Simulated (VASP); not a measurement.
Here is a VASP 6.6.1 calculation.

INCAR

```
SYSTEM = Dy3O2
PREC = Accurate ; ENCUT = 600
EDIFF = 1E-7 ; ISMEAR = 0
SIGMA = 0.1 ; LREAL = .False.
LASPH = .True. ; NELM = 200
ALGO = Normal ; ISIF = 3
LWAVE = .False. ; LCHARG = .False.
GGA = PE ; IBRION = 2
NSW = 100 ; EDIFFG = -0.01
GGA_COMPAT = .False. ; NELMIN = 4
LMAXMIX = 6
```

KPOINTS

```
Automatic mesh
0
Gamma
  8 8 10
  0 0 0
```

Contents of POSCAR:

```
Dy3O2
1.0
    5.4680380169      0.0000000000      0.0000000000
    0.0000000000      5.4680380169      0.0000000000
    0.0000000000      0.0000000000      3.6839124149
Dy O
3 2
Direct
    0.5000000000      0.5000000000      0.5000000000
    0.0000000000      0.5000000000      0.5000000000
    0.5000000000      0.0000000000      0.5000000000
    0.0000000000      0.0000000000      0.0000000000
    0.0000000000      0.0000000000      0.5000000000
```

Potentials or basis: VASP PAW PBE potentials, release 64 (Dy_3, O), 4f in core.

The run is started by

```sh
$ cat potpaw_PBE.64/Dy_3/POTCAR potpaw_PBE.64/O/POTCAR > POTCAR
$ mpirun -np 1 vasp_std > vasp.out
```

(1) Estimate the band gap on the k mesh.

(2) Estimate the relaxed volume.

(3) What does it give for the relaxed cell?

Answers

(1) zero (an odd number of electrons rules out a gap without spin polarisation).

(2) 21.69 Å³/atom.

(3) a = 5.464 Å, b = 5.464 Å, c = 3.633 Å, α = 90.00°, β = 90.00°, γ = 90.00°.

Caveat: spin-orbit coupling is left out, which moves the levels of the heavy elements; the 4f electrons are frozen in the core, so they carry no moment and show no levels; the run has no spin polarisation.

Cost: the PBE cell relaxation behind this (5 atoms in its input) took 7.9 min of wall time on one MPI rank of Intel Xeon Platinum 8259CL (Skylake/Cascade Lake). The host was shared, so the time is rough.
